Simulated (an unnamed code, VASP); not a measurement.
Given: the input of a run of VASP 6.6.1 on I.

Contents of INCAR:

```
SYSTEM = I
PREC = Accurate ; ENCUT = 520
EDIFF = 1E-6 ; ISMEAR = -1
SIGMA = 0.05 ; LREAL = .FALSE.
LASPH = .TRUE. ; NELM = 100
ALGO = Normal ; ISIF = 2
LWAVE = .FALSE. ; LCHARG = .FALSE.
GGA = PE ; NBANDS = 22
```

The input KPOINTS:

```
Automatic mesh
0
G
  7 7 3
  0 0 0
```

File POSCAR:

```
I
1.0
    3.6350350000     -2.3950200000      0.0000000000
    3.6350350000      2.3950200000      0.0000000000
    0.0000000000      0.0000000000      9.7934400000
I
4
Direct
    0.6534940000      0.3467530000      0.3829530000
    0.1523430000      0.8403500000      0.1136140000
    0.3667450000      0.6451680000      0.6154720000
    0.8462630000      0.1537000000      0.8821900000
```

Potentials or basis: VASP PAW PBE potentials, release 64 (I).

Launch:

```bash
$ cat potpaw_PBE.64/I/POTCAR > POTCAR
$ mpirun -np 1 vasp_std > vasp.out
```

Task: Translate it to the unnamed code. Potentials there: all-electron LAPW, scalar-relativistic.

Result: As run (the cutoff follows the program's own potentials):

File input.yaml:

```yaml
crystal:
  lattice:
    - [3.635035, -2.39502, 0.0]
    - [3.635035, 2.39502, 0.0]
    - [0.0, 0.0, 9.79344]
  atoms:
    - { symbol: I, position: [0.653494, 0.346753, 0.382953] }
    - { symbol: I, position: [0.152343, 0.84035, 0.113614] }
    - { symbol: I, position: [0.366745, 0.645168, 0.615472] }
    - { symbol: I, position: [0.846263, 0.1537, 0.88219] }
kpoints:
  mp_grid: { grid: [7, 7, 3] }
scf:
  occupations: { method: fermi_dirac, width: 0.05 }
hamiltonian:
  xc: pbe
  pseudopotentials: { kind: all_electron, lapw: { basis_error: 0.001 } }
output:
  forces: true
  stress: true
  eigenvalues: true
  populations: true
```

Potentials or basis: all-electron LAPW, scalar-relativistic.

Run with:

```sh
$ dft run input.yaml --threads 2 --pin off --max-ram 6144MiB --backend cpu --events-out ev --progress --plain --runs-dir out
```

Both were run:

|  | VASP | unnamed code | unnamed code less VASP |
| --- | --- | --- | --- |
| gap on the k mesh at the Fermi level (eV) | 1.30 | 1.31 | +0.009 |
| least direct gap on the mesh (eV) | 1.39 | 1.40 | +0.012 |
| pressure (GPa) | 1.5 | 1.6 | +0.03 |
| traceless stress, the component that is largest in VASP (GPa) | 0.69 | 0.73 | +0.038 |
| rms of the force components (eV/Å) | 0.434 | 0.440 | +0.0061 |

Atom by atom the forces differ by 0.006 eV/Å (rms over components). The unnamed code ran all-electron here, and VASP with PAW potentials.

Neither program's run includes spin-orbit coupling.

Run times:

|  | VASP | unnamed code |
| --- | --- | --- |
| wall time | not given | 145 s |
| run on | 1 core | 2 threads |
| processor | Intel Xeon Platinum 8259CL (Skylake/Cascade Lake) | Arm Neoverse V2 |
| launch command | `mpirun -np 1 vasp_std > vasp.out` | `dft run input.yaml --threads 2 --pin off --max-ram 6144MiB --backend cpu --events-out ev --progress --plain --runs-dir out` |

Each run was timed once on a host shared with other jobs, which can slow it. A time includes anything else that the run computed. The unnamed code was a development build.
